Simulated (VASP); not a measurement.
NaCaSeCl (an interface model), 16 atoms in the cell. The cell holds layers of an interface, 16 atoms: a = 3.961 Å, b = 3.961 Å, c = 23.081 Å, α = 90.00°, β = 90.00°, γ = 90.00°. 

| Property | Result |
| --- | --- |
| Program | VASP 6.6.1 |
| Task | single point |
| Functional | PBEsol |
| Potentials or basis | VASP PAW PBE potentials, release 64 (Na_pv, Cl, Ca_sv, Se) |
| Cutoff | 400 eV |
| k mesh | 6 × 6 × 2 |
| Occupations | gaussian, width 0.03 eV |
| Spin | no spin polarisation |
| Dipole correction | no |
| Further INCAR settings | ALGO = Normal; EDIFF = 1e-06; NBANDS = 74 |

Potentials or basis: VASP PAW PBE potentials, release 64 (Na_pv, Cl, Ca_sv, Se).

Launch:

```sh
$ cat potpaw_PBE.64/Na_pv/POTCAR potpaw_PBE.64/Cl/POTCAR potpaw_PBE.64/Ca_sv/POTCAR potpaw_PBE.64/Se/POTCAR > POTCAR
$ mpirun -np 1 vasp_std > vasp.out
```

Hardware: 1 thread of Intel Xeon 8259CL (shared host).

Task: How long does it take, and how much memory?

Result: Wall time 17 min on 1 thread of Intel Xeon 8259CL, on a shared host, peak memory 0.54 GiB. Counts: scf iterations 17, k points 20.
